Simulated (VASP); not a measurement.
# Co in VASP: single point with PBE

Aim: the single point of Co with PBE.

Program: VASP 6.6.1. These are calculated values, not measurements. Logs are shortened: lines on timing, memory, paths and dates and some standing lists are left out, and cuts for length are marked.

## 1. The cell of the first run

The typed cell holds 3 atoms: a = 2.489 Å, b = 3.521 Å, c = 4.312 Å, α = 114.10°, β = 106.77°, γ = 90.00°.

This isn't the form of Co at room conditions, which is hcp.

## 2. Single point, PBE, collinear spin, ferromagnetic start

Input file INCAR:

```
ALGO = Normal
EDIFF = 1E-6
ENCUT = 520
GGA = PE
ISIF = 2
ISMEAR = 0
ISPIN = 2
KPAR = 4
LASPH = True
LCHARG = False
LMAXMIX = 4
LORBIT = 11
LREAL = False
LWAVE = False
MAGMOM = 1.88 1.88 1.88
NBANDS = 24
NELM = 150
PREC = Accurate
SIGMA = 0.1
```

Input file KPOINTS:

```
k-points
0
Gamma
  16 16 16
```

Input file POSCAR:

```
Co
1.0
    0.0000000000      1.7597884757     -1.7597884757
    3.5213677437      0.0000000000      0.0000000000
   -1.7606838719     -3.5200793423     -1.7602908666
Co
3
Direct
    0.3333333333      0.3333333333      0.6666666667
    0.6666666667      0.6666666667      0.3333333333
    0.0000000000      0.0000000000      0.0000000000
```

Potentials or basis: VASP PAW PBE potentials, release 64 (Co).

The run is started by

```sh
> cat potpaw_PBE.64/Co/POTCAR > POTCAR
> mpirun -np 4 vasp_std > vasp.out
```

OUTCAR:

```text
EDIFF = 1E-6
   ENCUT = 520
   GGA = PE
   ISIF = 2
   ISMEAR = 0
   ISPIN = 2
   LASPH = True
   LORBIT = 11
   LREAL = False
   NELM = 150
   PREC = Accurate

 ion  position               nearest neighbor table
   1  0.333  0.333  0.667-   2 2.49   3 2.49   2 2.49   3 2.49   3 2.49   2 2.49   3 2.49   3 2.49
                             2 2.49   2 2.49
   2  0.667  0.667  0.333-   1 2.49   3 2.49   1 2.49   3 2.49   3 2.49   1 2.49   3 2.49   3 2.49
                             1 2.49   1 2.49
   3  0.000  0.000  0.000-   1 2.49   2 2.49   2 2.49   1 2.49   2 2.49   1 2.49   1 2.49   2 2.49
                             2 2.49   1 2.49

  LATTYP: Found a body centered orthorhombic cell.
 ALAT       =     2.4887167292
 B/A-ratio  =     1.4149331269
 C/A-ratio  =     3.0005709674

  Lattice vectors:

 A1 = (   1.7606838719,   3.5200793423,   1.7602908666)
 A2 = (  -1.7606838718,   1.7602908666,   3.5200793423)
 A3 = (   1.7606838718,  -3.5200793423,  -1.7602908666)

Analysis of symmetry for initial positions (statically):
=====================================================================
 Subroutine PRICEL returns following result:

  LATTYP: Found a body centered orthorhombic cell.
 ALAT       =     2.4887167289
 B/A-ratio  =     1.0001903227
 C/A-ratio  =     1.4149331271

  Lattice vectors:

 A1 = (   1.7606838715,  -0.0001674640,  -1.7599559393)
 A2 = (   1.7606838722,   0.0001674640,   1.7599559393)
 A3 = (  -1.7606838717,  -1.7599559392,  -0.0001674636)

   3 primitive cells build up your supercell.

 Routine SETGRP: Setting up the symmetry group for a
 body centered orthorhombic supercell.

 Subroutine GETGRP returns: Found  8 space group operations
 (whereof  8 operations were pure point group operations)
 out of a pool of  8 trial point group operations.

The static configuration has the point symmetry D_2h.

Analysis of symmetry for dynamics (positions and initial velocities):
=====================================================================
 Subroutine PRICEL returns following result:

  LATTYP: Found a body centered orthorhombic cell.
 ALAT       =     2.4887167289
 B/A-ratio  =     1.0001903227
 C/A-ratio  =     1.4149331271

  Lattice vectors:

 A1 = (   1.7606838715,  -0.0001674640,  -1.7599559393)
 A2 = (   1.7606838722,   0.0001674640,   1.7599559393)
 A3 = (  -1.7606838717,  -1.7599559392,  -0.0001674636)

   3 primitive cells build up your supercell.

 Routine SETGRP: Setting up the symmetry group for a
 body centered orthorhombic supercell.

 Subroutine GETGRP returns: Found  8 space group operations
 (whereof  8 operations were pure point group operations)
 out of a pool of  8 trial point group operations.

The dynamic configuration has the point symmetry D_2h.

Analysis of structural, dynamic, and magnetic symmetry:
=====================================================================
 Subroutine PRICEL returns following result:

  LATTYP: Found a body centered orthorhombic cell.
 ALAT       =     2.4887167289
 B/A-ratio  =     1.0001903227
 C/A-ratio  =     1.4149331271

  Lattice vectors:

 A1 = (   1.7606838715,  -0.0001674640,  -1.7599559393)
 A2 = (   1.7606838722,   0.0001674640,   1.7599559393)
 A3 = (  -1.7606838717,  -1.7599559392,  -0.0001674636)

   3 primitive cells build up your supercell.

 Routine SETGRP: Setting up the symmetry group for a
 body centered orthorhombic supercell.

 Subroutine GETGRP returns: Found  8 space group operations
 (whereof  8 operations were pure point group operations)
 out of a pool of  8 trial point group operations.

The overall configuration has the point symmetry D_2h.

 Subroutine INISYM returns: Found  8 space group operations
 (whereof  8 operations are pure point group operations),
 and found     3 'primitive' translations

----------------------------------------------------------------------------------------

                                     Primitive cell

  volume of cell :      10.9072

  direct lattice vectors                    reciprocal lattice vectors
     1.760683871 -0.000167464 -1.759955939     0.283980565 -0.284070991 -0.284070991
     1.760683872  0.000167464  1.759955939     0.283980565 -0.284125056  0.284125056
    -1.760683872 -1.759955939 -0.000167464     0.000000000 -0.568196048  0.000054065

  length of vectors
     2.489468343  2.489468344  2.489468343     0.491973188  0.492035625  0.568196050

  position of ions in fractional coordinates (direct lattice)
     1.000000000  1.000000000  0.000000000

  ion indices of the primitive-cell ions
   primitive index   ion index
                 1           1

----------------------------------------------------------------------------------------

 KPOINTS: k-points

Automatic generation of k-mesh.
 Grid dimensions read from file:
 generate k-points for:   16   16   16

 Generating k-lattice:

  Cartesian coordinates                     Fractional coordinates (reciprocal lattice)
     0.000000000  0.011839670 -0.023675962     0.062500000  0.000000000  0.000000000
     0.017748785 -0.005918146 -0.005918146     0.000000000  0.062500000  0.000000000
     0.000000000 -0.011836291 -0.011836291     0.000000000  0.000000000  0.062500000

  Length of vectors
     0.026471286  0.019623157  0.016739044

  Shift w.r.t. Gamma in fractional coordinates (k-lattice)
     0.000000000  0.000000000  0.000000000

 Subroutine IBZKPT returns following result:
 ===========================================

 Found    621 irreducible k-points:

 Following reciprocal coordinates:
            Coordinates               Weight
  0.000000  0.000000  0.000000      1.000000
  0.062500  0.000000 -0.000000      4.000000
  0.125000  0.000000 -0.000000      4.000000
  0.187500  0.000000  0.000000      4.000000
  0.250000  0.000000 -0.000000      4.000000
  0.312500  0.000000 -0.000000      4.000000
[... 16 lines left out ...]
 -0.187500  0.062500 -0.000000      8.000000
 -0.125000  0.062500  0.000000      8.000000
 [... further k-points ...]
   k-points           NKPTS =    621   k-points in BZ     NKDIM =    621   number of bands    NBANDS=     24
   number of dos      NEDOS =    301   number of ions     NIONS =      3
   total plane-waves  NPLWV =  17920
   dimension x,y,z NGX =    20 NGY =   28 NGZ =   32
   dimension x,y,z NGXF=    40 NGYF=   56 NGZF=   64
   ions per type =               3
   NGX,Y,Z   is equivalent  to a cutoff of  13.36, 13.22, 12.34 a.u.
   NGXF,Y,Z  is equivalent  to a cutoff of  26.72, 26.44, 24.68 a.u.
 SYSTEM =  unknown system
   PREC   = accura    normal or accurate (medium, high low for compatibility)
   ISTART =      0    job   : 0-new  1-cont  2-samecut
   ICHARG =      2    charge: 1-file 2-atom 10-const
   ISPIN  =      2    spin polarized calculation?
   LNONCOLLINEAR =      F non collinear calculations
   LSORBIT =      F    spin-orbit coupling
   LASPH  =      T    aspherical Exc in radial PAW
   ENCUT  =  520.0 eV  38.22 Ry    6.18 a.u.   4.63  6.55  8.02*2*pi/ulx,y,z
   NELM   =    150;   NELMIN=  2; NELMDL= -5     # of ELM steps
   EDIFF  = 0.1E-05   stopping-criterion for ELM
   LREAL  =      F    real-space projection
   EDIFFG = 0.1E-04   stopping-criterion for IOM
   NSW    =      0    number of steps for IOM
   IBRION =     -1    ionic relax: 0-MD 1-quasi-New 2-CG
   NFREE  =      0    steps in history (QN), initial steepest desc. (CG)
   ISIF   =      2    stress and relaxation
   ISYM   =      2    0-nonsym 1-usesym 2-fastsym
   POTIM  = 0.5000    time-step for ionic-motion
   TEBEG  =    0.0;   TEEND  =   0.0 temperature during run
   PSTRESS=    0.0 pullay stress
   NELECT =      27.0000    total number of electrons
   NUPDOWN=      -1.0000    fix difference up-down
   EMIN   =  10.00;   EMAX   =-10.00  energy-range for DOS
   EFERMI =   0.00;   METHOD = LEGACY
   ISMEAR =     0;   SIGMA  =   0.10  broadening in eV -4-tet -1-fermi 0-gaus
   EFERMI_NEDOS =   21; number of points for ismear=-14 and -15
   IALGO  =     38    algorithm
   IMIX   =      4    mixing-type and parameters
     AMIX     =   0.40;   BMIX     =  1.00
     AMIX_MAG =   1.60;   BMIX_MAG =  1.00
  volume/ion in A,a.u.               =      10.91        73.61
  Fermi-wavevector in a.u.,A,eV,Ry     =   1.535503  2.901680 32.079402  2.357770
  Thomas-Fermi vector in A             =   2.642282
   LORBIT       =     11    0 simple, 1 ext, 2 COOP (PROOUT), +10 PAW based schemes
   GGA     = PE    functional components
   LHFCALC =     F    Hartree Fock is set to
   AEXX    =    0.0000 exact exchange contribution
   IVDW    =     0    specifies the selected vdW correction
   LEPSILON=     F    determine dielectric tensor
   LRPA    =     F    only Hartree local field effects (RPA)
 spin polarized calculation
 Gauss-broadening in eV      SIGMA  =   0.10
  energy-cutoff  :      520.00
  volume of cell :       32.72
 maximum number of plane-waves:       900
   NGX =  9   NGY = 13   NGZ = 15

 number of electron      27.0000003 magnetization       4.9134520

 Free energy of the ion-electron system (eV)
  ---------------------------------------------------
  ext. energy  EPLUGINS =         0.00000000
  ---------------------------------------------------
  free energy    TOTEN  =       -21.06570468 eV

  energy without entropy =      -21.04730391  energy(sigma->0) =      -21.05650429

 E-fermi :  10.2838     XC(G=0): -13.3736

 val. band max:       10.2831994376   @ k =  -0.0625   0.2500  -0.0000
 cond. band min:      10.2842399774   @ k =   0.1250   0.0000   0.3750
 fundamental gap:      0.0010405398
 Fermi energy:        10.2838385688

 spin component 1

 k-point     1 :       0.0000    0.0000    0.0000
  band No.  band energies     occupation
      1       1.2940      1.00000
      2       6.1525      1.00000
      3       6.1525      1.00000
      4       6.4175      1.00000
      5       6.4175      1.00000
      6       7.4358      1.00000
[... 16 lines left out ...]
     23      29.1758      0.00000
     24      29.1758      0.00000

 k-point     2 :       0.0625    0.0000   -0.0000
  band No.  band energies     occupation
      1       1.4089      1.00000
      2       6.0833      1.00000
      3       6.2879      1.00000
      4       6.3944      1.00000
      5       6.4533      1.00000
      6       7.2418      1.00000
[... 16 lines left out ...]
     23      27.3541      0.00000
     24      28.1178      0.00000
[... 565 lines left out ...]
     23      22.9920      0.00000
     24      24.2412      0.00000

 k-point    24 :      -0.1250    0.0625    0.0000
  band No.  band energies     occupation
      1       1.7648      1.00000
      2       6.1195      1.00000
      3       6.2662      1.00000
      4       6.5121      1.00000
      5       6.5379      1.00000
      6       7.0845      1.00000
[... 16 lines left out ...]
     23      25.2398      0.00000
     24      25.9370      0.00000

 [... further k-points ...]

 spin component 2

 k-point     1 :       0.0000    0.0000    0.0000
  band No.  band energies     occupation
      1       1.3101      1.00000
      2       7.4236      1.00000
      3       7.4236      1.00000
      4       7.5775      1.00000
      5       7.5775      1.00000
      6       8.6874      1.00000
[... 16 lines left out ...]
     23      29.5056      0.00000
     24      29.5056      0.00000

 k-point     2 :       0.0625    0.0000   -0.0000
  band No.  band energies     occupation
      1       1.4253      1.00000
      2       7.4468      1.00000
      3       7.4550      1.00000
      4       7.4935      1.00000
      5       7.6981      1.00000
      6       8.4970      1.00000
[... 16 lines left out ...]
     23      27.6944      0.00000
     24      28.4602      0.00000
[... 565 lines left out ...]
     23      23.4584      0.00000
     24      24.6971      0.00000

 k-point    24 :      -0.1250    0.0625    0.0000
  band No.  band energies     occupation
      1       1.7832      1.00000
      2       7.4354      1.00000
      3       7.4845      1.00000
      4       7.6730      1.00000
      5       7.7543      1.00000
      6       8.3437      1.00000
[... 16 lines left out ...]
     23      25.6348      0.00000
     24      26.3292      0.00000

 [... further k-points ...]
[... 5 lines left out ...]
  --------------------------------------------------------------------------------------
  -------------------------------------------------------------------------------------
  Total       -0.1325162     -0.1570334     -0.1570334     -0.0000000      0.0125751     -0.0000000
  in kB       -6.4884878     -7.6889406     -7.6889406     -0.0000000      0.6157213     -0.0000000
  external PRESSURE =      -7.2887897 kB  Pullay stress =       0.0000000 kB

 VOLUME and BASIS-vectors are now :
 -----------------------------------------------------------------------------
  energy-cutoff  :      520.00
  volume of cell :       32.72
      direct lattice vectors                 reciprocal lattice vectors
     0.000000000  1.759788476 -1.759788476     0.000000000  0.189434726 -0.378815387
     3.521367744  0.000000000  0.000000000     0.283980565 -0.094690330 -0.094690330
    -1.760683872 -3.520079342 -1.760290867     0.000000000 -0.189380661 -0.189380661

 POSITION                                       TOTAL-FORCE (eV/Angst)
 -----------------------------------------------------------------------------------
     -0.00000     -1.76012     -1.76012         0.000000     -0.000000     -0.000000
      1.76068     -0.00017     -1.75996        -0.000000      0.000000     -0.000000
      0.00000      0.00000      0.00000        -0.000000      0.000000      0.000000
 -----------------------------------------------------------------------------------
    total drift:                                0.000000      0.000000     -0.000000

  FREE ENERGIE OF THE ION-ELECTRON SYSTEM (eV)
  ---------------------------------------------------
  free  energy   TOTEN  =       -21.0657046817 eV

  energy  without entropy=      -21.0473039053  energy(sigma->0) =      -21.05650429

 total charge

# of ion       s       p       d       tot
------------------------------------------
    1        0.488   0.519   7.254   8.261
    2        0.488   0.519   7.254   8.261
    3        0.488   0.519   7.254   8.261
--------------------------------------------------
tot          1.464   1.558  21.763  24.784

 magnetization (x)

# of ion       s       p       d       tot
------------------------------------------
    1       -0.013  -0.049   1.717   1.656
    2       -0.013  -0.049   1.717   1.656
    3       -0.013  -0.049   1.717   1.656
--------------------------------------------------
tot         -0.038  -0.146   5.152   4.968
```

Run time: 6.9 min. Hardware: 4 MPI ranks of Oxide Virtual Turin-like, shared host; peak memory 0.66 GiB.

Results:

```
Free energy                                           : -21.0657 eV
Pressure                                              : -0.7 GPa
Net moment                                            : 4.91 μB per cell
Site moments                                          : Co +1.66 μB
Valence electrons inside the program's atomic spheres : Co 8.26
```

Stress tensor (GPa, compression positive):
```
-0.65  0.00  0.00
 0.00 -0.77  0.06
 0.00  0.06 -0.77
```
